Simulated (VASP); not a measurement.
A run of VASP 6.6.1 is set up as follows.

Contents of INCAR:

```
SYSTEM = Li2O
PREC = Accurate
ENCUT = 750
EDIFF = 1E-6
ISMEAR = 0
SIGMA = 0.05
LREAL = .FALSE.
LASPH = .TRUE.
NELM = 120
ALGO = Normal
ISIF = 2
LWAVE = .FALSE.
LCHARG = .FALSE.
GGA = PE
NBANDS = 13
GGA_COMPAT = .FALSE.
```

Contents of KPOINTS:

```
Automatic mesh
0
G
  8 8 8
  0 0 0
```

File POSCAR:

```
Li2O
1.0
    0.0000000000      2.2550886697      2.2550886697
    2.2550886697      0.0000000000      2.2550886697
    2.2550886697      2.2550886697      0.0000000000
Li O
2 1
Direct
    0.2672509846      0.2327490154      0.2327490154
    0.7672509846      0.7327490154      0.7327490154
   -0.0149661646      0.0149661646      0.0149661646
```

Potentials or basis: VASP PAW PBE potentials, release 64 (Li_sv, O).

The run is started by

```bash
$ cat potpaw_PBE.64/Li_sv/POTCAR potpaw_PBE.64/O/POTCAR > POTCAR
$ mpirun -np 1 vasp_std > vasp.out
```

Problem. Predict the pressure.

Solution. 8.2 GPa.

Problem. Estimate the band gap on the k mesh.

Solution. 5.05 eV (least direct gap 5.75 eV).

Problem. Estimate the largest force.

Solution. 0.966 eV/Å.

Forces on the atoms (eV/Å):
```
Li   0.483  0.000  0.000
Li   0.483  0.000  0.000
O   -0.966  0.000  0.000
```

Caveat: the cell differs from its parent crystal (atoms displaced along a vibrational mode, the cell strained); the cell stands under pressure. A k mesh can miss the band edges.

The PBE single point behind this (3 atoms in its input) took 11 s (wall time) on one MPI rank of Intel Xeon 6975P-C (Granite Rapids). The host was shared with other jobs, which can slow a run.
